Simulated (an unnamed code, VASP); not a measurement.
Two plane-wave programs on C

```xyz
1
Lattice="1.7443 0.0000 0.0000 0.0000 1.7443 0.0000 0.0000 0.0000 1.7443" Properties=species:S:1:pos:R:3 pbc="T T T"
C     0.0000    0.0000    0.0000
```

Alike in both runs: functional LDA; k mesh 16 × 16 × 16; occupations fermi-dirac, width 0.1 eV; no spin polarisation.

The unnamed code relaxed the structure, and its values are those at the end. VASP's run is a single point on that final structure, the one shown.

|  | VASP | unnamed code |
| --- | --- | --- |
| version | VASP 6.6.1 | unnamed code |
| potentials or method | VASP PAW LDA potentials, release 64 (C), cutoff 520 eV | plane waves (420 eV) with PAW, scalar-relativistic |
| valence electrons in the cell | 4 | 4 |

VASP gave:

| Property | Result |
| --- | --- |
| pressure (GPa) | 1.0 |

Problem. Estimate the unnamed code's values.

Solution. Pressure (GPa): 0.0.

LDA's correlation is that of Perdew and Zunger in VASP and of Perdew and Wang (1992) in the unnamed code.

Time and hardware:

- unnamed code: 2.3 s of wall time on 2 threads of an Intel Xeon 6975P-C (Granite Rapids).

Each run was timed once on a shared host, so it is rough. The unnamed code's time covers its whole relaxation, of 8 steps. The unnamed code was a development build.
